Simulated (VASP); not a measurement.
A run of VASP 6.6.1:

File INCAR:

```
ALGO = Normal
DIPOL = 0.5 0.5 0.387
EDIFF = 1E-6
ENCUT = 410
GGA = PE
GGA_COMPAT = F
IDIPOL = 3
ISIF = 2
ISMEAR = 0
IVDW = 12
LASPH = T
LCHARG = T
LDIPOL = T
LELF = T
LREAL = F
LVACPOTAV = T
LVHAR = T
LWAVE = F
NBANDS = 36
NELM = 120
NELMDL = -8
PREC = Accurate
SIGMA = 0.05
```

File KPOINTS:

```
k-points
0
Gamma
  9 9 1
```

The input POSCAR:

```
SnGe
1.0
    4.3384064002      0.0000000000      0.0000000000
   -2.1692032001      3.7571701546      0.0000000000
    0.0000000000      0.0000000000     19.0541874656
Ge Sn
2 2
Direct
    0.3333333333      0.6666666667      0.2769519163
    1.1111111111      0.4444444444      0.5381592621
    0.6666666667      0.3333333333      0.2361685592
    0.7777777778      0.7777777778      0.4973759049
```

Potentials or basis: VASP PAW PBE potentials, release 64 (Ge_d, Sn_d).

The run is started by

```sh
$ cat potpaw_PBE.64/Ge_d/POTCAR potpaw_PBE.64/Sn_d/POTCAR > POTCAR
$ mpirun -np 1 vasp_std > vasp.out
```

Hardware: 1 thread of Oxide Virtual Turin-like Processor, on a shared host.

Task: Estimate the wall time of this run.

Result: Wall time 10 min on 1 thread of Oxide Virtual Turin-like Processor, with other jobs on the host, peak memory 0.47 GiB. Counts: scf iterations 24, k points 41.
